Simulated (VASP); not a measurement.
Wanted: the native input for a VASP 6.6.1 run.

* Task: single point
* Functional: PBE
* Potentials or basis: VASP PAW PBE potentials, release 64 (Ta_pv, Al)
* Cutoff: 500 eV
* k mesh: 4 × 4 × 4
* Occupations: gaussian, width 0.1 eV
* Spin: no spin polarisation
* Dipole correction: no
* Further INCAR settings: ALGO = Normal; EDIFF = 1e-06; NBANDS = 28

The structure of Ta2Al5 lies in POSCAR:

```
Ta2Al5
1.0
   -3.4118889691      3.4118889691      2.7009810492
    3.4118889691     -3.4118889691      2.7009810492
    3.4118889691      3.4118889691     -2.7009810492
Ta Al
2 5
Direct
    0.2500000000      0.7500000000      0.5000000000
    0.7500000000      0.2500000000      0.5000000000
    0.7034188023      0.2965811977      0.0000000000
    0.2965811977      0.7034188023      0.0000000000
    0.7034188023      0.7034188023      0.4068376045
    0.2965811977      0.2965811977      0.5931623955
    0.0000000000      0.0000000000      0.0000000000
```

The cell was generated, and may not be a known phase.

One way to write it, as run:

INCAR

```
SYSTEM = Ta2Al5
ALGO = Normal ; EDIFF = 1E-6
ENCUT = 500 ; GGA = PE
GGA_COMPAT = .False. ; ISIF = 2
ISMEAR = 0 ; LASPH = .True.
LCHARG = .False. ; LREAL = .False.
LWAVE = .False. ; NBANDS = 28
NELM = 120 ; PREC = Accurate
SIGMA = 0.1
```

KPOINTS

```
k-points
0
Gamma
  4 4 4
  0 0 0
```

Potentials or basis: VASP PAW PBE potentials, release 64 (Ta_pv, Al).

Command:

```console
$ cat potpaw_PBE.64/Ta_pv/POTCAR potpaw_PBE.64/Al/POTCAR > POTCAR
$ mpirun -np 1 vasp_std > vasp.out
```

Results of the run:

The pressure is 0.4 GPa and the largest force is 0.038 eV/Å. The band gap on the k mesh is zero (an odd number of electrons rules out a gap without spin polarisation).

Caveat: the k points lie up to 0.37 Å⁻¹ apart, too coarse for converged energies and pressures of a metal; spin-orbit coupling is left out, which moves the levels of the heavy elements.

Run time: 41 s on 1 thread of Intel Xeon 8481C, with other jobs on the host, peak memory 0.25 GiB.
